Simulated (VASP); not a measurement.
Input of a VASP 6.6.1 run:

The input INCAR:

```
SYSTEM = SiGe
ALGO = Normal
DIPOL = 0.5 0.5 0.500
EDIFF = 1E-6
ENCUT = 410
GGA = PE
GGA_COMPAT = .FALSE.
IDIPOL = 3
ISIF = 2
ISMEAR = 0
IVDW = 12
LASPH = .TRUE.
LCHARG = .FALSE.
LDIPOL = .TRUE.
LREAL = .FALSE.
LWAVE = .FALSE.
NBANDS = 16
NELM = 120
NELMDL = -8
PREC = Accurate
SIGMA = 0.1
```

Contents of KPOINTS:

```
k-points
0
G
  12 12 1
  0 0 0
```

Contents of POSCAR:

```
SiGe
1.0
    3.9770000000      0.0000000000      0.0000000000
   -1.9885000000      3.4441830309      0.0000000000
    0.0000000000      0.0000000000     28.0000000000
Si Ge
1 1
Direct
    0.3333333333      0.6666666667      0.5051071429
    0.6666666667      0.3333333333      0.4948928571
```

Potentials or basis: VASP PAW PBE potentials, release 64 (Si, Ge_d).

The run is started by

```console
$ cat potpaw_PBE.64/Si/POTCAR potpaw_PBE.64/Ge_d/POTCAR > POTCAR
$ mpirun -np 1 vasp_std > vasp.out
```

**Question.** Estimate the largest force.

**Answer.** 0.318 eV/Å.

**Question.** Predict the band gap on the k mesh.

**Answer.** 0.01 eV.

Forces in eV/Å, atoms in the order of the input:
```
Si   0.000  0.000  0.318
Ge   0.000  0.000 -0.318
```

Caveat: semilocal functionals underestimate gaps, and a narrow one can read as zero.

Cost: the PBE+D3(BJ) single point behind this (2 atoms in its input) needed 3.7 min (wall time) on one MPI rank of Intel Xeon (Emerald Rapids). The host was shared with other jobs.
